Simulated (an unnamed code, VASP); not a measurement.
**Hf3Si2 in VASP and in the unnamed code**

Contents of INCAR:

```
PREC = Accurate ; ENCUT = 600
EDIFF = 1E-6 ; ISMEAR = 0
SIGMA = 0.1 ; LREAL = False
LASPH = True ; NELM = 80
ALGO = Fast ; ISIF = 3
LWAVE = False ; LCHARG = False
GGA = PS ; IBRION = 2
NSW = 100 ; EDIFFG = -0.005
KPAR = 2
```

KPOINTS

```
Automatic mesh
0
Gamma
  6 6 10
```

File POSCAR:

```
Hf3Si2
1.0
    6.9898519100      0.0000000000      0.0000000000
    0.0000000000      6.9898519100      0.0000000000
    0.0000000000      0.0000000000      3.6632840200
Hf Si
6 4
Direct
    0.6732293300      0.8267706700      0.5000000000
    0.8267706700      0.3267706700      0.5000000000
    0.3267706700      0.1732293300      0.5000000000
    0.1732293300      0.6732293300      0.5000000000
    0.5000000000      0.5000000000      0.0000000000
    0.0000000000      0.0000000000      0.0000000000
    0.6236027500      0.1236027500      0.0000000000
    0.8763972500      0.6236027500      0.0000000000
    0.1236027500      0.3763972500      0.0000000000
    0.3763972500      0.8763972500      0.0000000000
```

Input for the unnamed code:

```yaml
crystal:
  lattice:
    - [6.98985191, 0.0, 0.0]
    - [0.0, 6.98985191, 0.0]
    - [0.0, 0.0, 3.66328402]
  atoms:
    - { symbol: Hf, position: [0.67322933, 0.82677067, 0.5] }
    - { symbol: Hf, position: [0.82677067, 0.32677067, 0.5] }
    - { symbol: Hf, position: [0.32677067, 0.17322933, 0.5] }
    - { symbol: Hf, position: [0.17322933, 0.67322933, 0.5] }
    - { symbol: Hf, position: [0.5, 0.5, 0.0] }
    - { symbol: Hf, position: [0.0, 0.0, 0.0] }
    - { symbol: Si, position: [0.62360275, 0.12360275, 0.0] }
    - { symbol: Si, position: [0.87639725, 0.62360275, 0.0] }
    - { symbol: Si, position: [0.12360275, 0.37639725, 0.0] }
    - { symbol: Si, position: [0.37639725, 0.87639725, 0.0] }
basis:
  ecutwfc: 420
kpoints:
  mp_grid: { grid: [6, 6, 10] }
hamiltonian:
  xc: pbesol
scf:
  occupations: { method: gaussian, width: 0.1 }
output:
  forces: true
  stress: true
  eigenvalues: true
  write_density: true
  write_potential: true
  elf: true
  volumetric_format: npy
relax:
  adjacent_minimum: "off"
  f_tol: 0.005
  max_steps: 80
  cell: { stress_tol: 0.05 }
```

Alike in both runs: task relaxation of cell and atoms; functional PBEsol; k mesh 6 × 6 × 10; occupations gaussian, width 0.1 eV; no spin polarisation.

|  | VASP | unnamed code |
| --- | --- | --- |
| version | VASP 6.6.1 | unnamed code |
| potentials or method | VASP PAW PBE potentials, release 64 (Hf_pv, Si) | scalar-relativistic, plane waves, PAW |
| plane-wave cutoff (eV) | 600 | 420 |
| valence electrons in the cell | 76 | 172 |

|  | VASP | unnamed code | unnamed code less VASP |
| --- | --- | --- | --- |
| gap on the k mesh at the Fermi level, each at its own relaxed structure (eV) | none | none | - |
| relaxed volume (Å³/atom) | 17.55 | 17.56 | +0.001 |
| relaxed length of the cell vector where the two differ most in proportion (Å) | 6.976 | 6.976 | +0.0003 |

VASP's potentials were made for PBE, not for PBEsol. A gap of «none» marks a metal or a gap that the smearing closes. VASP's potentials hold 76 valence electrons a cell and the unnamed code's 172, so a difference there can come from the potentials and not from the codes.

Spin-orbit coupling is off throughout.

Cost of the runs:

|  | VASP | unnamed code |
| --- | --- | --- |
| wall time | not given | 165 s |
| run on | 2 cores (one MPI rank each) | 2 threads |
| processor | Intel Xeon 6975P-C (Granite Rapids) | Intel Xeon 6975P-C (Granite Rapids) |
| launch command | `mpirun -np 2 vasp_std > vasp.out` | `dft run input.yaml --threads 2 --pin off --max-ram 5120MiB --backend cpu --events-out ev --progress --plain --runs-dir out` |

Each time is that of a single run on a shared host, so it is rough. The unnamed code's time covers its whole relaxation, of 6 steps. The unnamed code was a development build.
